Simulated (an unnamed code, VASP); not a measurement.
## Au in VASP and in the unnamed code

```
Au
1.0
     2.83952    0.00000    0.00000
    -1.41976    2.45909    0.00000
     0.00000    0.00000    4.74984
Au
2
Direct
  0.33333 0.66667 0.25000
  0.66667 0.33333 0.75000
```

Alike in both runs: functional LDA; k mesh 13 × 13 × 7; occupations fermi-dirac, width 0.1 eV; no spin polarisation.

The unnamed code relaxed the structure, and its values are those at the end. VASP's run is a single point on that final structure, the one shown.

|  | VASP | unnamed code |
| --- | --- | --- |
| version | VASP 6.6.1 | unnamed code |
| potentials or method | VASP PAW LDA potentials, release 64 (Au), cutoff 520 eV | plane waves (420 eV) with PAW, scalar-relativistic |
| valence electrons in the cell | 22 | 38 |

The unnamed code gave:

```
pressure (GPa) : 0.0
```

Q: What did VASP give for the same quantities?

A: Pressure (GPa): 0.5.

LDA's correlation is that of Perdew and Zunger in VASP and of Perdew and Wang (1992) in the unnamed code. VASP's potentials hold 22 valence electrons a cell and the unnamed code's 38, so a difference there can come from the potentials and not from the codes.

Neither program's run includes spin-orbit coupling.

Run times:

|  | VASP | unnamed code |
| --- | --- | --- |
| wall time | not given | 8.4 s |
| run on | 1 core | 2 threads |
| processor | Intel Xeon Platinum 8559C (Emerald Rapids) | Arm Neoverse V1 |
| launch command | `mpirun -np 1 vasp_std > vasp.out` | not recorded |

Each time is that of a single run on a shared host, so it is rough. The unnamed code's time covers its whole relaxation, of 6 steps. The unnamed code was a development build. These times show the scale of the cost.
